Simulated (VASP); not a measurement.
# Si (Fd-3m) in VASP: single point with PBE

Aim: the single point of Si with PBE.

Program: VASP 6.6.1. These are calculated values, not measurements. Logs are shortened: lines on timing, memory, paths and dates and some standing lists are left out, and cuts for length are marked.

## 1. The cell of the first run

It takes space group Fd-3m (No. 227, cubic). The conventional cell has a = 5.470 Å, b = 5.470 Å, c = 5.470 Å, α = 90.00°, β = 90.00°, γ = 90.00°. Within 3.1 Å of Si (site symmetry -43m) lie 4 Si at 2.37 Å.

## 2. Single point, PBE

Contents of INCAR:

```
SYSTEM = Si
PREC = Accurate
ENCUT = 520
EDIFF = 1E-6
ISMEAR = 0
SIGMA = 0.02
LREAL = .False.
LASPH = .True.
NELM = 100
ALGO = Normal
ISIF = 2
LWAVE = .False.
LCHARG = .False.
GGA = PE
NBANDS = 11
```

Contents of KPOINTS:

```
Automatic mesh
0
Gamma
  8 8 8
  0 0 0
```

Contents of POSCAR:

```
Si
1.0
    0.0000000000      2.7350468812      2.7350468812
    2.7350468812      0.0000000000      2.7350468812
    2.7350468812      2.7350468812      0.0000000000
Si
2
Direct
    0.7500000000      0.7500000000      0.7500000000
    0.5000000000      0.5000000000      0.5000000000
```

Potentials or basis: VASP PAW PBE potentials, release 64 (Si).

Run with:

```bash
$ cat potpaw_PBE.64/Si/POTCAR > POTCAR
$ mpirun -np 1 vasp_std > vasp.out
```

OUTCAR:

```text
SYSTEM = Si
   PREC = Accurate
   ENCUT = 520
   EDIFF = 1E-6
   ISMEAR = 0
   LREAL = .False.
   LASPH = .True.
   NELM = 100
   ISIF = 2
   GGA = PE

 ion  position               nearest neighbor table
   1  0.750  0.750  0.750-   2 2.37   2 2.37   2 2.37   2 2.37
   2  0.500  0.500  0.500-   1 2.37   1 2.37   1 2.37   1 2.37

  LATTYP: Found a face centered cubic cell.
 ALAT       =     5.4700937624

  Lattice vectors:

 A1 = (   0.0000000000,   2.7350468812,   2.7350468812)
 A2 = (   2.7350468812,   0.0000000000,   2.7350468812)
 A3 = (   2.7350468812,   2.7350468812,   0.0000000000)

Analysis of symmetry for initial positions (statically):
=====================================================================
 Subroutine PRICEL returns:
 Original cell was already a primitive cell.

 Routine SETGRP: Setting up the symmetry group for a
 face centered cubic supercell.

 Subroutine GETGRP returns: Found 48 space group operations
 (whereof 24 operations were pure point group operations)
 out of a pool of 48 trial point group operations.

The static configuration has the point symmetry T_d .
 The point group associated with its full space group is O_h .

Analysis of symmetry for dynamics (positions and initial velocities):
=====================================================================
 Subroutine PRICEL returns:
 Original cell was already a primitive cell.

 Routine SETGRP: Setting up the symmetry group for a
 face centered cubic supercell.

 Subroutine GETGRP returns: Found 48 space group operations
 (whereof 24 operations were pure point group operations)
 out of a pool of 48 trial point group operations.

The dynamic configuration has the point symmetry T_d .
 The point group associated with its full space group is O_h .

 Subroutine INISYM returns: Found 48 space group operations
 (whereof 24 operations are pure point group operations),
 and found     1 'primitive' translations

----------------------------------------------------------------------------------------

                                     Primitive cell

  volume of cell :      40.9189

  direct lattice vectors                    reciprocal lattice vectors
     0.000000000  2.735046881  2.735046881    -0.182812223  0.182812223  0.182812223
     2.735046881  0.000000000  2.735046881     0.182812223 -0.182812223  0.182812223
     2.735046881  2.735046881  0.000000000     0.182812223  0.182812223 -0.182812223

  length of vectors
     3.867940393  3.867940393  3.867940393     0.316640058  0.316640058  0.316640058

  position of ions in fractional coordinates (direct lattice)
     0.750000000  0.750000000  0.750000000
     0.500000000  0.500000000  0.500000000

  ion indices of the primitive-cell ions
   primitive index   ion index
                 1           1
                 2           2

----------------------------------------------------------------------------------------

 KPOINTS: Automatic mesh

Automatic generation of k-mesh.
 Grid dimensions read from file:
 generate k-points for:    8    8    8

 Generating k-lattice:

  Cartesian coordinates                     Fractional coordinates (reciprocal lattice)
    -0.022851528  0.022851528  0.022851528     0.125000000  0.000000000  0.000000000
     0.022851528 -0.022851528  0.022851528     0.000000000  0.125000000  0.000000000
     0.022851528  0.022851528 -0.022851528     0.000000000  0.000000000  0.125000000

  Length of vectors
     0.039580007  0.039580007  0.039580007

  Shift w.r.t. Gamma in fractional coordinates (k-lattice)
     0.000000000  0.000000000  0.000000000

 Subroutine IBZKPT returns following result:
 ===========================================

 Found     29 irreducible k-points:

 Following reciprocal coordinates:
            Coordinates               Weight
  0.000000  0.000000  0.000000      1.000000
  0.125000  0.000000  0.000000      8.000000
  0.250000  0.000000  0.000000      8.000000
  0.375000  0.000000  0.000000      8.000000
  0.500000  0.000000  0.000000      4.000000
  0.125000  0.125000  0.000000      6.000000
[... 16 lines left out ...]
  0.500000  0.250000  0.125000     48.000000
 -0.375000  0.250000  0.125000     24.000000
 [... further k-points ...]
   k-points           NKPTS =     29   k-points in BZ     NKDIM =     29   number of bands    NBANDS=     11
   number of dos      NEDOS =    301   number of ions     NIONS =      2
   total plane-waves  NPLWV =  27000
   dimension x,y,z NGX =    30 NGY =   30 NGZ =   30
   dimension x,y,z NGXF=    60 NGYF=   60 NGZF=   60
   ions per type =               2
   NGX,Y,Z   is equivalent  to a cutoff of  12.89, 12.89, 12.89 a.u.
   NGXF,Y,Z  is equivalent  to a cutoff of  25.79, 25.79, 25.79 a.u.
 SYSTEM =  Si
   PREC   = accura    normal or accurate (medium, high low for compatibility)
   ISTART =      0    job   : 0-new  1-cont  2-samecut
   ICHARG =      2    charge: 1-file 2-atom 10-const
   ISPIN  =      1    spin polarized calculation?
   LNONCOLLINEAR =      F non collinear calculations
   LSORBIT =      F    spin-orbit coupling
   LASPH  =      T    aspherical Exc in radial PAW
   ENCUT  =  520.0 eV  38.22 Ry    6.18 a.u.   7.19  7.19  7.19*2*pi/ulx,y,z
   NELM   =    100;   NELMIN=  2; NELMDL= -5     # of ELM steps
   EDIFF  = 0.1E-05   stopping-criterion for ELM
   LREAL  =      F    real-space projection
   EDIFFG = 0.1E-04   stopping-criterion for IOM
   NSW    =      0    number of steps for IOM
   IBRION =     -1    ionic relax: 0-MD 1-quasi-New 2-CG
   NFREE  =      0    steps in history (QN), initial steepest desc. (CG)
   ISIF   =      2    stress and relaxation
   ISYM   =      2    0-nonsym 1-usesym 2-fastsym
   POTIM  = 0.5000    time-step for ionic-motion
   TEBEG  =    0.0;   TEEND  =   0.0 temperature during run
   PSTRESS=    0.0 pullay stress
   NELECT =       8.0000    total number of electrons
   NUPDOWN=      -1.0000    fix difference up-down
   EMIN   =  10.00;   EMAX   =-10.00  energy-range for DOS
   EFERMI =   0.00;   METHOD = LEGACY
   ISMEAR =     0;   SIGMA  =   0.02  broadening in eV -4-tet -1-fermi 0-gaus
   EFERMI_NEDOS =   21; number of points for ismear=-14 and -15
   IALGO  =     38    algorithm
   IMIX   =      4    mixing-type and parameters
     AMIX     =   0.40;   BMIX     =  1.00
     AMIX_MAG =   1.60;   BMIX_MAG =  1.00
  volume/ion in A,a.u.               =      20.46       138.07
  Fermi-wavevector in a.u.,A,eV,Ry     =   0.950160  1.795542 12.283393  0.902804
  Thomas-Fermi vector in A             =   2.078511
   LORBIT       =      0    0 simple, 1 ext, 2 COOP (PROOUT), +10 PAW based schemes
   GGA     = PE    functional components
   LHFCALC =     F    Hartree Fock is set to
   AEXX    =    0.0000 exact exchange contribution
   IVDW    =     0    specifies the selected vdW correction
   LEPSILON=     F    determine dielectric tensor
   LRPA    =     F    only Hartree local field effects (RPA)
 non-spin polarized calculation
 Gauss-broadening in eV      SIGMA  =   0.02
  energy-cutoff  :      520.00
  volume of cell :       40.92
 maximum number of plane-waves:      1124
 NGX is ok and might be reduce to    30
   NGX = 15   NGY = 15   NGZ = 15

 number of electron       8.0000001 magnetization

 Free energy of the ion-electron system (eV)
  ---------------------------------------------------
  ext. energy  EPLUGINS =         0.00000000
  ---------------------------------------------------
  free energy    TOTEN  =       -10.84608134 eV

  energy without entropy =      -10.84608134  energy(sigma->0) =      -10.84608134

 E-fermi :   5.7099     XC(G=0):  -9.3237

 val. band max:        5.6099048833   @ k =   0.0000   0.0000   0.0000
 cond. band min:       6.2610804525   @ k =   0.3750   0.3750   0.0000
 fundamental gap:      0.6511755691
 Fermi energy:         5.7099136401

 k-point     1 :       0.0000    0.0000    0.0000
  band No.  band energies     occupation
      1      -6.1999      2.00000
      2       5.6099      2.00000
      3       5.6099      2.00000
      4       5.6099      2.00000
      5       8.1661      0.00000
      6       8.1661      0.00000
      7       8.1661      0.00000
      8       8.7353      0.00000
      9      13.3181      0.00000
     10      13.3181      0.00000
     11      13.4841      0.00000

 k-point     2 :       0.1250    0.0000    0.0000
  band No.  band energies     occupation
      1      -5.9996      2.00000
      2       4.0193      2.00000
      3       5.3277      2.00000
      4       5.3277      2.00000
      5       8.0505      0.00000
      6       8.5812      0.00000
      7       8.5812      0.00000
      8      10.1363      0.00000
      9      12.8455      0.00000
     10      12.8455      0.00000
     11      14.2594      0.00000

 k-point     3 :       0.2500    0.0000    0.0000
  band No.  band energies     occupation
      1      -5.4156      2.00000
      2       1.7249      2.00000
      3       4.8653      2.00000
      4       4.8653      2.00000
      5       7.5665      0.00000
      6       9.0991      0.00000
      7       9.0991      0.00000
      8      12.3549      0.00000
      9      12.7963      0.00000
     10      12.7963      0.00000
     11      14.5369      0.00000

 k-point     4 :       0.3750    0.0000    0.0000
  band No.  band energies     occupation
      1      -4.5417      2.00000
      2      -0.2583      2.00000
      3       4.5427      2.00000
      4       4.5427      2.00000
      5       7.2019      0.00000
      6       9.0626      0.00000
      7       9.0626      0.00000
      8      13.4453      0.00000
      9      14.1472      0.00000
     10      14.1472      0.00000
     11      15.1157      0.00000
[... 239 lines left out ...]
 k-point    22 :       0.3750    0.2500    0.1250
  band No.  band energies     occupation
      1      -4.8959      2.00000
      2       1.3424      2.00000
      3       2.9597      2.00000
      4       4.2106      2.00000
      5       8.0527      0.00000
      6       9.4342      0.00000
      7       9.8129      0.00000
      8      11.0486      0.00000
      9      13.3202      0.00000
     10      15.7104      0.00000
     11      16.5702      0.00000

 k-point    23 :       0.5000    0.2500    0.1250
  band No.  band energies     occupation
      1      -4.0271      2.00000
      2      -0.1762      2.00000
      3       2.3558      2.00000
      4       3.7236      2.00000
      5       8.4736      0.00000
      6       9.1387      0.00000
      7      10.5861      0.00000
      8      11.4862      0.00000
      9      14.5377      0.00000
     10      15.2331      0.00000
     11      17.5090      0.00000

 k-point    24 :      -0.3750    0.2500    0.1250
  band No.  band energies     occupation
      1      -3.3935      2.00000
      2      -1.0949      2.00000
      3       2.2244      2.00000
      4       3.5008      2.00000
      5       8.6320      0.00000
      6       8.7564      0.00000
      7      11.4545      0.00000
      8      12.6743      0.00000
      9      12.9140      0.00000
     10      16.1152      0.00000
     11      17.1583      0.00000

 [... further k-points ...]
[... 5 lines left out ...]
  --------------------------------------------------------------------------------------
  -------------------------------------------------------------------------------------
  Total       -0.0163182     -0.0163182     -0.0163182      0.0000000     -0.0000000      0.0000000
  in kB       -0.6389358     -0.6389358     -0.6389358      0.0000000     -0.0000000      0.0000000
  external PRESSURE =      -0.6389358 kB  Pullay stress =       0.0000000 kB

 VOLUME and BASIS-vectors are now :
 -----------------------------------------------------------------------------
  energy-cutoff  :      520.00
  volume of cell :       40.92
      direct lattice vectors                 reciprocal lattice vectors
     0.000000000  2.735046881  2.735046881    -0.182812223  0.182812223  0.182812223
     2.735046881  0.000000000  2.735046881     0.182812223 -0.182812223  0.182812223
     2.735046881  2.735046881  0.000000000     0.182812223  0.182812223 -0.182812223

 POSITION                                       TOTAL-FORCE (eV/Angst)
 -----------------------------------------------------------------------------------
      4.10257      4.10257      4.10257         0.000000     -0.000000      0.000000
      2.73505      2.73505      2.73505        -0.000000      0.000000     -0.000000
 -----------------------------------------------------------------------------------
    total drift:                                0.000000     -0.000000     -0.000000

  FREE ENERGIE OF THE ION-ELECTRON SYSTEM (eV)
  ---------------------------------------------------
  free  energy   TOTEN  =       -10.8460813373 eV

  energy  without entropy=      -10.8460813373  energy(sigma->0) =      -10.84608134
```

Wall time 11 s (1 thread of Intel Xeon Platinum 8259CL at 2.50GHz (Skylake/Cascade Lake), shared host); peak memory 0.16 GiB.

What came out:

```
Free energy            : -10.8461 eV
Pressure               : -0.1 GPa
Band gap on the k mesh : 0.65 eV, indirect (least direct gap 2.56 eV)
```

A k mesh can miss the band edges.
